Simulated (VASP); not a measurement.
# Mg4TlF3 (Pm-3m) in VASP: notebook, part 2 of 2

VASP 6.6.1.

## (4) Single point, PBE

This run uses another cell than the first one, of 13.75 Å³/atom.

The input, INCAR:

```
SYSTEM = Mg4TlF3
PREC = Accurate
ENCUT = 600
EDIFF = 1E-6
ISMEAR = 0
SIGMA = 0.1
LREAL = .False.
LASPH = .True.
NELM = 120
ALGO = Normal
ISIF = 2
LWAVE = .False.
LCHARG = .True.
GGA = PE
LELF = .True.
LVHAR = .True.
NBANDS = 31
GGA_COMPAT = .False.
```

The input, KPOINTS:

```
regular mesh
0
Gamma
  4 4 4
  0 0 0
```

The input, POSCAR:

```
Mg4TlF3
1.0
    4.7911880200      0.0000000000      0.0000000000
    0.0000000000      4.7911880200      0.0000000000
    0.0000000000      0.0000000000      4.7911880200
Mg Tl F
4 1 3
Direct
    0.5000000000      0.0000000000      0.0000000000
    0.5000000000      0.5000000000      0.5000000000
    0.0000000000      0.0000000000      0.5000000000
    0.0000000000      0.5000000000      0.0000000000
    0.0000000000      0.0000000000      0.0000000000
    0.0000000000      0.5000000000      0.5000000000
    0.5000000000      0.0000000000      0.5000000000
    0.5000000000      0.5000000000      0.0000000000
```

Potentials or basis: VASP PAW PBE potentials, release 64 (Mg, Tl_d, F).

Started as:

```console
cat potpaw_PBE.64/Mg/POTCAR potpaw_PBE.64/Tl_d/POTCAR potpaw_PBE.64/F/POTCAR > POTCAR
mpirun -np 1 vasp_std > vasp.out
```

OUTCAR:

```text
SYSTEM = Mg4TlF3
   PREC = Accurate
   ENCUT = 600
   EDIFF = 1E-6
   ISMEAR = 0
   LREAL = .False.
   LASPH = .True.
   NELM = 120
   ISIF = 2
   GGA = PE

 ion  position               nearest neighbor table
   1  0.500  0.000  0.000-   5 2.40   7 2.40   8 2.40   7 2.40   8 2.40   5 2.40   2 3.39   3 3.39
                             2 3.39   2 3.39   4 3.39   3 3.39   2 3.39   3 3.39   4 3.39   4 3.39
   2  0.500  0.500  0.500-   6 2.40   7 2.40   8 2.40   8 2.40   7 2.40   6 2.40   1 3.39   4 3.39
                             1 3.39   1 3.39   3 3.39   3 3.39   1 3.39   3 3.39   4 3.39   4 3.39
   3  0.000  0.000  0.500-   5 2.40   6 2.40   7 2.40   5 2.40   6 2.40   7 2.40   1 3.39   4 3.39
                             1 3.39   2 3.39   4 3.39   2 3.39   4 3.39   1 3.39   2 3.39   4 3.39
   4  0.000  0.500  0.000-   5 2.40   6 2.40   8 2.40   6 2.40   5 2.40   8 2.40   2 3.39   3 3.39
                             1 3.39   1 3.39   3 3.39   2 3.39   3 3.39   1 3.39   2 3.39   3 3.39
   5  0.000  0.000  0.000-   1 2.40   3 2.40   4 2.40   3 2.40   4 2.40   1 2.40
   6  0.000  0.500  0.500-   2 2.40   3 2.40   4 2.40   4 2.40   3 2.40   2 2.40
   7  0.500  0.000  0.500-   1 2.40   2 2.40   3 2.40   1 2.40   2 2.40   3 2.40
   8  0.500  0.500  0.000-   1 2.40   2 2.40   4 2.40   2 2.40   1 2.40   4 2.40

  LATTYP: Found a simple cubic cell.
 ALAT       =     4.7911880200

  Lattice vectors:

 A1 = (   4.7911880200,   0.0000000000,   0.0000000000)
 A2 = (   0.0000000000,   4.7911880200,   0.0000000000)
 A3 = (   0.0000000000,   0.0000000000,   4.7911880200)

Analysis of symmetry for initial positions (statically):
=====================================================================
 Subroutine PRICEL returns:
 Original cell was already a primitive cell.

 Routine SETGRP: Setting up the symmetry group for a
 simple cubic supercell.

 Subroutine GETGRP returns: Found 48 space group operations
 (whereof 48 operations were pure point group operations)
 out of a pool of 48 trial point group operations.

The static configuration has the point symmetry O_h .

Analysis of symmetry for dynamics (positions and initial velocities):
=====================================================================
 Subroutine PRICEL returns:
 Original cell was already a primitive cell.

 Routine SETGRP: Setting up the symmetry group for a
 simple cubic supercell.

 Subroutine GETGRP returns: Found 48 space group operations
 (whereof 48 operations were pure point group operations)
 out of a pool of 48 trial point group operations.

The dynamic configuration has the point symmetry O_h .

 Subroutine INISYM returns: Found 48 space group operations
 (whereof 48 operations are pure point group operations),
 and found     1 'primitive' translations

----------------------------------------------------------------------------------------

                                     Primitive cell

  volume of cell :     109.9840

  direct lattice vectors                    reciprocal lattice vectors
     4.791188020  0.000000000  0.000000000     0.208716501  0.000000000  0.000000000
     0.000000000  4.791188020  0.000000000     0.000000000  0.208716501  0.000000000
     0.000000000  0.000000000  4.791188020     0.000000000  0.000000000  0.208716501

  length of vectors
     4.791188020  4.791188020  4.791188020     0.208716501  0.208716501  0.208716501

[... 58 lines left out ...]
  0.500000  0.500000  0.500000      1.000000
   k-points           NKPTS =     10   k-points in BZ     NKDIM =     10   number of bands    NBANDS=     31
   number of dos      NEDOS =    301   number of ions     NIONS =      8
   total plane-waves  NPLWV =  64000
   dimension x,y,z NGX =    40 NGY =   40 NGZ =   40
   dimension x,y,z NGXF=    80 NGYF=   80 NGZF=   80
   ions per type =               4   1   3
   NGX,Y,Z   is equivalent  to a cutoff of  13.88, 13.88, 13.88 a.u.
   NGXF,Y,Z  is equivalent  to a cutoff of  27.76, 27.76, 27.76 a.u.
 SYSTEM =  Mg4TlF3
   PREC   = accura    normal or accurate (medium, high low for compatibility)
   ISTART =      0    job   : 0-new  1-cont  2-samecut
   ICHARG =      2    charge: 1-file 2-atom 10-const
   ISPIN  =      1    spin polarized calculation?
   LNONCOLLINEAR =      F non collinear calculations
   LSORBIT =      F    spin-orbit coupling
   LASPH  =      T    aspherical Exc in radial PAW
   ENCUT  =  600.0 eV  44.10 Ry    6.64 a.u.   9.57  9.57  9.57*2*pi/ulx,y,z
   NELM   =    120;   NELMIN=  2; NELMDL= -5     # of ELM steps
   EDIFF  = 0.1E-05   stopping-criterion for ELM
   LREAL  =      F    real-space projection
   EDIFFG = 0.1E-04   stopping-criterion for IOM
   NSW    =      0    number of steps for IOM
   IBRION =     -1    ionic relax: 0-MD 1-quasi-New 2-CG
   NFREE  =      0    steps in history (QN), initial steepest desc. (CG)
   ISIF   =      2    stress and relaxation
   ISYM   =      2    0-nonsym 1-usesym 2-fastsym
   POTIM  = 0.5000    time-step for ionic-motion
   TEBEG  =    0.0;   TEEND  =   0.0 temperature during run
   PSTRESS=    0.0 pullay stress
   NELECT =      42.0000    total number of electrons
   NUPDOWN=      -1.0000    fix difference up-down
   EMIN   =  10.00;   EMAX   =-10.00  energy-range for DOS
   EFERMI =   0.00;   METHOD = LEGACY
   ISMEAR =     0;   SIGMA  =   0.10  broadening in eV -4-tet -1-fermi 0-gaus
   EFERMI_NEDOS =   21; number of points for ismear=-14 and -15
   IALGO  =     38    algorithm
   IMIX   =      4    mixing-type and parameters
     AMIX     =   0.40;   BMIX     =  1.00
     AMIX_MAG =   1.60;   BMIX_MAG =  1.00
  volume/ion in A,a.u.               =      13.75        92.78
  Fermi-wavevector in a.u.,A,eV,Ry     =   1.187722  2.244469 19.193507  1.410683
  Thomas-Fermi vector in A             =   2.323867
   LORBIT       =      0    0 simple, 1 ext, 2 COOP (PROOUT), +10 PAW based schemes
   GGA     = PE    functional components
   LHFCALC =     F    Hartree Fock is set to
   AEXX    =    0.0000 exact exchange contribution
   IVDW    =     0    specifies the selected vdW correction
   LEPSILON=     F    determine dielectric tensor
   LRPA    =     F    only Hartree local field effects (RPA)
 non-spin polarized calculation
 Gauss-broadening in eV      SIGMA  =   0.10
  energy-cutoff  :      600.00
  volume of cell :      109.98
 maximum number of plane-waves:      3743
 NGX is ok and might be reduce to    40

 number of electron      41.9999985 magnetization

 Free energy of the ion-electron system (eV)
  ---------------------------------------------------
  ext. energy  EPLUGINS =         0.00000000
  ---------------------------------------------------
  free energy    TOTEN  =       -22.31679769 eV

  energy without entropy =      -22.31406777  energy(sigma->0) =      -22.31543273

 E-fermi :   6.0361     XC(G=0): -10.1614

 val. band max:        6.0017415590   @ k =   0.0000   0.0000   0.0000
 cond. band min:       6.4306320225   @ k =   0.2500   0.0000   0.0000
 fundamental gap:      0.4288904635
 Fermi energy:         6.0360845670

 k-point     1 :       0.0000    0.0000    0.0000
  band No.  band energies     occupation
      1     -19.6738      2.00000
      2     -19.4835      2.00000
      3     -19.4835      2.00000
      4      -6.3363      2.00000
      5      -6.3363      2.00000
      6      -5.9588      2.00000
[... 329 lines left out ...]
     30      15.2022      0.00000
     31      15.2022      0.00000

------------------------ aborting loop because EDIFF is reached ----------------------------------------

  FORCE on cell =-STRESS in cart. coord.  units (eV):
  Direction    XX          YY          ZZ          XY          YZ          ZX
  --------------------------------------------------------------------------------------
  -------------------------------------------------------------------------------------
  Total       15.4842098     15.4842098     15.4842098      0.0000000     -0.0000000     -0.0000000
  in kB      225.5641037    225.5641037    225.5641037      0.0000000     -0.0000000     -0.0000000
  external PRESSURE =     225.5641037 kB  Pullay stress =       0.0000000 kB

 VOLUME and BASIS-vectors are now :
 -----------------------------------------------------------------------------
  energy-cutoff  :      600.00
  volume of cell :      109.98
      direct lattice vectors                 reciprocal lattice vectors
     4.791188020  0.000000000  0.000000000     0.208716501  0.000000000  0.000000000
     0.000000000  4.791188020  0.000000000     0.000000000  0.208716501  0.000000000
     0.000000000  0.000000000  4.791188020     0.000000000  0.000000000  0.208716501

 POSITION                                       TOTAL-FORCE (eV/Angst)
 -----------------------------------------------------------------------------------
      2.39559      0.00000      0.00000         0.000000      0.000000      0.000000
      2.39559      2.39559      2.39559         0.000000      0.000000      0.000000
      0.00000      0.00000      2.39559         0.000000      0.000000      0.000000
      0.00000      2.39559      0.00000         0.000000      0.000000      0.000000
      0.00000      0.00000      0.00000         0.000000      0.000000      0.000000
      0.00000      2.39559      2.39559         0.000000      0.000000      0.000000
      2.39559      0.00000      2.39559         0.000000      0.000000      0.000000
      2.39559      2.39559      0.00000         0.000000      0.000000      0.000000
 -----------------------------------------------------------------------------------
    total drift:                                0.000000      0.000000     -0.000000

  FREE ENERGIE OF THE ION-ELECTRON SYSTEM (eV)
  ---------------------------------------------------
  free  energy   TOTEN  =       -22.3167976944 eV

  energy  without entropy=      -22.3140677718  energy(sigma->0) =      -22.31543273
```

It took 64 s on 1 thread of Intel Xeon 8481C, shared host; peak memory 0.26 GiB.

Results:

```
Free energy            : -22.3168 eV
Pressure               : 22.6 GPa
Band gap on the k mesh : zero (filled and empty bands touch)
```

Levels at points of the mesh, in eV from the Fermi level:
| k point | band 19 | band 20 | band 21 | band 22 | band 23 | band 24 |
| --- | --- | --- | --- | --- | --- | --- |
| (0.00, 0.00, 0.00) | -1.02 | -0.03 | -0.03 | -0.03 | 3.03 | 3.03 |
| (0.50, 0.00, 0.00) | -3.22 | -0.33 | -0.33 | 1.44 | 2.63 | 3.95 |
| (0.50, 0.50, 0.00) | -2.05 | -2.05 | -0.52 | 0.43 | 4.14 | 4.31 |
| (0.50, 0.50, 0.50) | -0.93 | -0.93 | -0.93 | 1.14 | 1.14 | 1.14 |

Caveat: the cell stands under pressure; spin-orbit coupling is left out, which moves the levels of the heavy elements.

## (5) The runs side by side

```csv
task,cell,gap on the mesh (eV),pressure (GPa)
single point,"a = 5.227 Å, 8 atoms",none,-0.3
relaxation of cell and atoms,"relaxed from a = 4.791 Å, 8 atoms",none,0.1
single point,"a = 4.791 Å, 8 atoms",none,22.6
```

Alike in all rows: level PBE; potentials or basis VASP PAW PBE potentials, release 64 (Mg, Tl_d, F); no spin polarisation; k mesh 4 × 4 × 4; cutoff (eV) 600; smearing gaussian 0.1 eV.

Caveats: spin-orbit coupling is left out, which moves the levels of the heavy elements; the volume moved by over 15 % at a fixed basis, so the end points are rough (at least some runs); the cell stands under pressure (at least some runs).

Total energies depend on the potentials used, so only differences within one code and one set of settings carry meaning.

The gap in the log of VASP goes by the Fermi energy; the results here count the filled bands.